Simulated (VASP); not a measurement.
# Mo in VASP: single point with LDA

Aim: the single point of Mo with LDA.

Program: VASP 6.6.1. These are calculated values, not measurements. Logs are shortened: lines on timing, memory, paths and dates and some standing lists are left out, and cuts for length are marked.

### Step 1. The cell of the first run

The cell holds a slab with vacuum, 6 atoms: a = 2.694 Å, b = 2.694 Å, c = 26.000 Å, α = 90.00°, β = 90.00°, γ = 109.47°.

### Step 2. Single point, LDA

File INCAR:

```
SYSTEM = Mo
PREC = Accurate
ENCUT = 400
EDIFF = 1E-6
ISMEAR = 0
SIGMA = 0.1
LREAL = .FALSE.
LASPH = .TRUE.
NELM = 120
ALGO = Normal
ISIF = 2
LWAVE = .FALSE.
LCHARG = .FALSE.
LDIPOL = .TRUE.
IDIPOL = 3
DIPOL = 0.5 0.5 0.500
NBANDS = 51
GGA_COMPAT = .FALSE.
NELMDL = -8
```

File KPOINTS:

```
Automatic mesh
0
G
  14 14 1
  0 0 0
```

File POSCAR:

```
Mo
1.0
    2.6944861595      0.0000000000      0.0000000000
   -0.8981620532      2.5403859136      0.0000000000
    0.0000000000      0.0000000000     26.0001936830
Mo
6
Direct
    0.5000000000      0.5000000000      0.2917588605
    0.0000000000      0.0000000000      0.3725015434
    0.5000000000      0.5000000000      0.4575418988
    0.0000000000      0.0000000000      0.5424581017
    0.5000000000      0.5000000000      0.6274984569
    0.0000000000      0.0000000000      0.7082411387
```

Potentials or basis: VASP PAW LDA potentials, release 64 (Mo_sv).

Command:

```
> cat potpaw_LDA.64/Mo_sv/POTCAR > POTCAR
> mpirun -np 1 vasp_std > vasp.out
```

OUTCAR:

```text
SYSTEM = Mo
   PREC = Accurate
   ENCUT = 400
   EDIFF = 1E-6
   ISMEAR = 0
   LREAL = .FALSE.
   LASPH = .TRUE.
   NELM = 120
   ISIF = 2
   NELMDL = -8

 ion  position               nearest neighbor table
   1  0.500  0.500  0.292-   2 2.61   2 2.61   2 3.04   2 3.04
   2  0.000  0.000  0.373-   1 2.61   1 2.61   3 2.70   3 2.70   1 3.04   1 3.04   3 3.12   3 3.12

   3  0.500  0.500  0.458-   4 2.70   4 2.70   2 2.70   2 2.70   4 3.12   4 3.12   2 3.12   2 3.12

   4  0.000  0.000  0.542-   3 2.70   3 2.70   5 2.70   5 2.70   3 3.12   3 3.12   5 3.12   5 3.12

   5  0.500  0.500  0.627-   6 2.61   6 2.61   4 2.70   4 2.70   6 3.04   6 3.04   4 3.12   4 3.12

   6  0.000  0.000  0.708-   5 2.61   5 2.61   5 3.04   5 3.04

  LATTYP: Found a base centered orthorhombic cell.
 ALAT       =     3.1113246190
 B/A-ratio  =     1.4142135624
 C/A-ratio  =     8.3566316173

  Lattice vectors:

 A1 = (   2.6944861595,   0.0000000000,   0.0000000000)
 A2 = (  -0.8981620532,   2.5403859136,   0.0000000000)
 A3 = (   0.0000000000,   0.0000000000,  26.0001936830)

Analysis of symmetry for initial positions (statically):
=====================================================================
 Subroutine PRICEL returns:
 Original cell was already a primitive cell.

 Routine SETGRP: Setting up the symmetry group for a
 base centered orthorhombic supercell.

 Subroutine GETGRP returns: Found  8 space group operations
 (whereof  4 operations were pure point group operations)
 out of a pool of  8 trial point group operations.

The static configuration has the point symmetry C_2v.
 The point group associated with its full space group is D_2h.

Analysis of symmetry for dynamics (positions and initial velocities):
=====================================================================
 Subroutine PRICEL returns:
 Original cell was already a primitive cell.

 Routine SETGRP: Setting up the symmetry group for a
 base centered orthorhombic supercell.

 Subroutine GETGRP returns: Found  8 space group operations
 (whereof  4 operations were pure point group operations)
 out of a pool of  8 trial point group operations.

The dynamic configuration has the point symmetry C_2v.
 The point group associated with its full space group is D_2h.

 Subroutine INISYM returns: Found  8 space group operations
 (whereof  4 operations are pure point group operations),
 and found     1 'primitive' translations

----------------------------------------------------------------------------------------

                                     Primitive cell

  volume of cell :     177.9722

  direct lattice vectors                    reciprocal lattice vectors
     2.694486159  0.000000000  0.000000000     0.371128275  0.131213660  0.000000000
    -0.898162053  2.540385914  0.000000000     0.000000000  0.393640980  0.000000000
     0.000000000  0.000000000 26.000193683     0.000000000  0.000000000  0.038461252

  length of vectors
     2.694486159  2.694486160 26.000193683     0.393640980  0.393640980  0.038461252

  position of ions in fractional coordinates (direct lattice)
     0.500000000  0.500000000  0.291758861
     0.000000000  0.000000000  0.372501543
     0.500000000  0.500000000  0.457541899
     0.000000000  0.000000000  0.542458102
     0.500000000  0.500000000  0.627498457
     0.000000000  0.000000000  0.708241139

  ion indices of the primitive-cell ions
   primitive index   ion index
                 1           1
                 2           2
                 3           3
                 4           4
                 5           5
                 6           6

----------------------------------------------------------------------------------------

 KPOINTS: Automatic mesh

Automatic generation of k-mesh.
 Grid dimensions read from file:
 generate k-points for:   14   14    1

 Generating k-lattice:

  Cartesian coordinates                     Fractional coordinates (reciprocal lattice)
     0.026509162  0.009372404  0.000000000     0.071428571  0.000000000  0.000000000
     0.000000000  0.028117213  0.000000000     0.000000000  0.071428571  0.000000000
     0.000000000  0.000000000  0.038461252     0.000000000  0.000000000  1.000000000

  Length of vectors
     0.028117213  0.028117213  0.038461252

  Shift w.r.t. Gamma in fractional coordinates (k-lattice)
     0.000000000  0.000000000  0.000000000

 Subroutine IBZKPT returns following result:
 ===========================================

 Found     57 irreducible k-points:

 Following reciprocal coordinates:
            Coordinates               Weight
  0.000000  0.000000  0.000000      1.000000
  0.071429 -0.000000  0.000000      4.000000
  0.142857  0.000000  0.000000      4.000000
  0.214286  0.000000  0.000000      4.000000
  0.285714  0.000000  0.000000      4.000000
  0.357143  0.000000  0.000000      4.000000
[... 16 lines left out ...]
  0.214286  0.142857  0.000000      4.000000
  0.285714  0.142857  0.000000      4.000000
 [... further k-points ...]
   k-points           NKPTS =     57   k-points in BZ     NKDIM =     57   number of bands    NBANDS=     51
   number of dos      NEDOS =    301   number of ions     NIONS =      6
   total plane-waves  NPLWV =  58320
   dimension x,y,z NGX =    18 NGY =   18 NGZ =  180
   dimension x,y,z NGXF=    36 NGYF=   36 NGZF=  360
   ions per type =               6
   NGX,Y,Z   is equivalent  to a cutoff of  11.11, 11.11, 11.51 a.u.
   NGXF,Y,Z  is equivalent  to a cutoff of  22.21, 22.21, 23.02 a.u.
 SYSTEM =  Mo
   PREC   = accura    normal or accurate (medium, high low for compatibility)
   ISTART =      0    job   : 0-new  1-cont  2-samecut
   ICHARG =      2    charge: 1-file 2-atom 10-const
   ISPIN  =      1    spin polarized calculation?
   LNONCOLLINEAR =      F non collinear calculations
   LSORBIT =      F    spin-orbit coupling
   LASPH  =      T    aspherical Exc in radial PAW
   ENCUT  =  400.0 eV  29.40 Ry    5.42 a.u.   4.39  4.39 42.40*2*pi/ulx,y,z
   NELM   =    120;   NELMIN=  2; NELMDL= -8     # of ELM steps
   EDIFF  = 0.1E-05   stopping-criterion for ELM
   LREAL  =      F    real-space projection
   EDIFFG = 0.1E-04   stopping-criterion for IOM
   NSW    =      0    number of steps for IOM
   IBRION =     -1    ionic relax: 0-MD 1-quasi-New 2-CG
   NFREE  =      0    steps in history (QN), initial steepest desc. (CG)
   ISIF   =      2    stress and relaxation
   ISYM   =      2    0-nonsym 1-usesym 2-fastsym
   POTIM  = 0.5000    time-step for ionic-motion
   TEBEG  =    0.0;   TEEND  =   0.0 temperature during run
   PSTRESS=    0.0 pullay stress
   NELECT =      84.0000    total number of electrons
   NUPDOWN=      -1.0000    fix difference up-down
   EMIN   =  10.00;   EMAX   =-10.00  energy-range for DOS
   EFERMI =   0.00;   METHOD = LEGACY
   ISMEAR =     0;   SIGMA  =   0.10  broadening in eV -4-tet -1-fermi 0-gaus
   EFERMI_NEDOS =   21; number of points for ismear=-14 and -15
   IALGO  =     38    algorithm
   IMIX   =      4    mixing-type and parameters
     AMIX     =   0.40;   BMIX     =  1.00
     AMIX_MAG =   1.60;   BMIX_MAG =  1.00
  volume/ion in A,a.u.               =      29.66       200.17
  Fermi-wavevector in a.u.,A,eV,Ry     =   1.274629  2.408700 22.105106  1.624679
  Thomas-Fermi vector in A             =   2.407386
   LORBIT       =      0    0 simple, 1 ext, 2 COOP (PROOUT), +10 PAW based schemes
   GGA     = CA    functional components
   LHFCALC =     F    Hartree Fock is set to
   AEXX    =    0.0000 exact exchange contribution
   IVDW    =     0    specifies the selected vdW correction
   LEPSILON=     F    determine dielectric tensor
   LRPA    =     F    only Hartree local field effects (RPA)
 non-spin polarized calculation
 Gauss-broadening in eV      SIGMA  =   0.10
  energy-cutoff  :      400.00
  volume of cell :      177.97
 maximum number of plane-waves:      3283
 NGX is ok and might be reduce to    18

 dipolmoment           0.000000      0.000000      0.000000 electrons x Angstroem

 number of electron      84.0000026 magnetization

 dipolmoment           0.000000      0.000000     -0.000000 electrons x Angstroem

 Free energy of the ion-electron system (eV)
  ---------------------------------------------------
  ext. energy  EPLUGINS =         0.00000000
  ---------------------------------------------------
  free energy    TOTEN  =       -70.03257182 eV

  energy without entropy =      -70.00755409  energy(sigma->0) =      -70.02006296

 E-fermi :   4.3352     XC(G=0):  -7.8299

 val. band max:        4.3195222921   @ k =  -0.3571   0.2143   0.0000
 cond. band min:       4.3394449084   @ k =   0.4286   0.1429   0.0000
 fundamental gap:      0.0199226163
 Fermi energy:         4.3352358363

 k-point     1 :       0.0000    0.0000    0.0000
  band No.  band energies     occupation
      1     -56.6406      2.00000
      2     -56.5966      2.00000
      3     -56.5009      2.00000
      4     -56.3943      2.00000
      5     -56.2405      2.00000
      6     -56.2381      2.00000
[... 43 lines left out ...]
     50       5.9869      0.00000
     51       6.0354      0.00000

 k-point     2 :       0.0714   -0.0000    0.0000
  band No.  band energies     occupation
      1     -56.6295      2.00000
      2     -56.5864      2.00000
      3     -56.4928      2.00000
      4     -56.3886      2.00000
      5     -56.2348      2.00000
      6     -56.2326      2.00000
[... 43 lines left out ...]
     50       5.7453      0.00000
     51       5.9123      0.00000

 k-point     3 :       0.1429    0.0000    0.0000
  band No.  band energies     occupation
      1     -56.5978      2.00000
      2     -56.5577      2.00000
      3     -56.4699      2.00000
      4     -56.3731      2.00000
      5     -56.2189      2.00000
      6     -56.2172      2.00000
[... 43 lines left out ...]
     50       5.7013      0.00000
     51       5.7405      0.00000
[... 1027 lines left out ...]
 k-point    23 :       0.2143    0.1429    0.0000
  band No.  band energies     occupation
      1     -56.4790      2.00000
      2     -56.4566      2.00000
      3     -56.4008      2.00000
      4     -56.3423      2.00000
      5     -56.1768      2.00000
      6     -56.1767      2.00000
[... 43 lines left out ...]
     50       6.4796      0.00000
     51       6.5295      0.00000

 k-point    24 :       0.2857    0.1429    0.0000
  band No.  band energies     occupation
      1     -56.4211      2.00000
      2     -56.4089      2.00000
      3     -56.3692      2.00000
      4     -56.3294      2.00000
      5     -56.1519      2.00000
      6     -56.1519      2.00000
[... 43 lines left out ...]
     50       6.5348      0.00000
     51       6.7441      0.00000

 [... further k-points ...]

------------------------ aborting loop because EDIFF is reached ----------------------------------------

 vacuum level on the upper side and lower side of the slab       (xc-potential included)        -0.150        -0.150

  FORCE on cell =-STRESS in cart. coord.  units (eV):
  Direction    XX          YY          ZZ          XY          YZ          ZX
  --------------------------------------------------------------------------------------
  -------------------------------------------------------------------------------------
  Total       -2.4483430     -2.6748970      0.2010836     -0.3203957      0.0000000      0.0000000
  in kB      -22.0409654    -24.0804949      1.8102349     -2.8843302      0.0000000      0.0000000
  external PRESSURE =     -14.7704085 kB  Pullay stress =       0.0000000 kB

 VOLUME and BASIS-vectors are now :
 -----------------------------------------------------------------------------
  energy-cutoff  :      400.00
  volume of cell :      177.97
      direct lattice vectors                 reciprocal lattice vectors
     2.694486159  0.000000000  0.000000000     0.371128275  0.131213660  0.000000000
    -0.898162053  2.540385914  0.000000000     0.000000000  0.393640980  0.000000000
     0.000000000  0.000000000 26.000193683     0.000000000  0.000000000  0.038461252

 POSITION                                       TOTAL-FORCE (eV/Angst)
 -----------------------------------------------------------------------------------
      0.89816      1.27019      7.58579        -0.000000      0.000000     -0.070437
      0.00000      0.00000      9.68511        -0.000000      0.000000      0.015722
      0.89816      1.27019     11.89618        -0.000000      0.000000      0.000692
      0.00000      0.00000     14.10402        -0.000000      0.000000     -0.000692
      0.89816      1.27019     16.31508        -0.000000      0.000000     -0.015722
      0.00000      0.00000     18.41441         0.000000      0.000000      0.070437
 -----------------------------------------------------------------------------------
    total drift:                                0.000000      0.000000     -0.000001

  FREE ENERGIE OF THE ION-ELECTRON SYSTEM (eV)
  ---------------------------------------------------
  free  energy   TOTEN  =       -70.0325718218 eV

  energy  without entropy=      -70.0075540921  energy(sigma->0) =      -70.02006296

 vacuum level on the upper side and lower side of the slab         9.056         9.056
```

Wall time 15 min (1 thread of Oxide Virtual Turin-like, shared host); peak memory 0.31 GiB.

Results:

| Quantity | Value |
| --- | --- |
| Free energy | -70.0326 eV |
| Largest force | 0.070 eV/Å |
| Band gap on the k mesh | zero (bands 42 and 43 overlap by 2.34 eV) |

Forces in eV/Å, atoms in the order of the input:
```
Mo   0.000  0.000 -0.070
Mo   0.000  0.000  0.016
Mo   0.000  0.000  0.001
Mo   0.000  0.000 -0.001
Mo   0.000  0.000 -0.016
Mo   0.000  0.000  0.070
```
